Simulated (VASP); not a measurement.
Input of a VASP 6.6.1 run:

File INCAR:

```
SYSTEM = Al3Ni3O
PREC = Accurate
ENCUT = 520
EDIFF = 1E-7
ISMEAR = 0
SIGMA = 0.1
LREAL = .FALSE.
LASPH = .TRUE.
NELM = 80
ALGO = Normal
ISIF = 2
LWAVE = .FALSE.
LCHARG = .TRUE.
LDIPOL = .TRUE.
IDIPOL = 3
DIPOL = 0.5 0.5 0.488
GGA = PS
LELF = .TRUE.
LVHAR = .TRUE.
LVACPOTAV = .TRUE.
NBANDS = 32
```

KPOINTS

```
Automatic mesh
0
G
  10 10 1
  0 0 0
```

The input POSCAR:

```
Al3Ni3O
1.0
    2.8621655520      0.0000000000      0.0000000000
    0.0000000000      2.8621655520      0.0000000000
    0.0000000000      0.0000000000     26.1554138800
Ni Al O
3 3 1
Direct
    0.5000000000      0.5000000000      0.3249805198
    0.5000000000      0.5000000000      0.4344097021
    0.5000000000      0.5000000000      0.5416860445
    0.0000000000      0.0000000000      0.3796951110
    0.0000000000      0.0000000000      0.4896927292
    0.0000000000      0.0000000000      0.6058066431
    0.0000000000      0.5000000000      0.6404028422
```

Potentials or basis: VASP PAW PBE potentials, release 64 (Ni, Al, O).

The run is started by

```bash
$ cat potpaw_PBE.64/Ni/POTCAR potpaw_PBE.64/Al/POTCAR potpaw_PBE.64/O/POTCAR > POTCAR
$ mpirun -np 1 vasp_std > vasp.out
```

Question: Predict the largest force.

Answer: 0.979 eV/Å.

Question: Predict the band gap on the k mesh.

Answer: Zero (an odd number of electrons rules out a gap without spin polarisation).

Forces in eV/Å, atoms in the order of the input:
```
Ni   0.000  0.000  0.741
Ni   0.000  0.000  0.235
Ni   0.000  0.000  0.019
Al   0.000  0.000 -0.979
Al   0.000  0.000 -0.005
Al   0.000  0.000 -0.069
O    0.000  0.000  0.057
```

Caveat: the PAW data sets were made with another functional, which shifts forces and pressure a little; an odd number of electrons without spin polarisation forces a metal; a magnetic or distorted state may lie lower; the run has no spin polarisation. With open d or f shells a metallic result of PBEsol can be an artefact of self-interaction; +U or a hybrid may open a gap.

The PBEsol single point behind this (7 atoms in its input) needed 8 min on one MPI rank of Intel Xeon Platinum 8124M (Skylake/Cascade Lake). The host was shared with other jobs, which can slow a run.
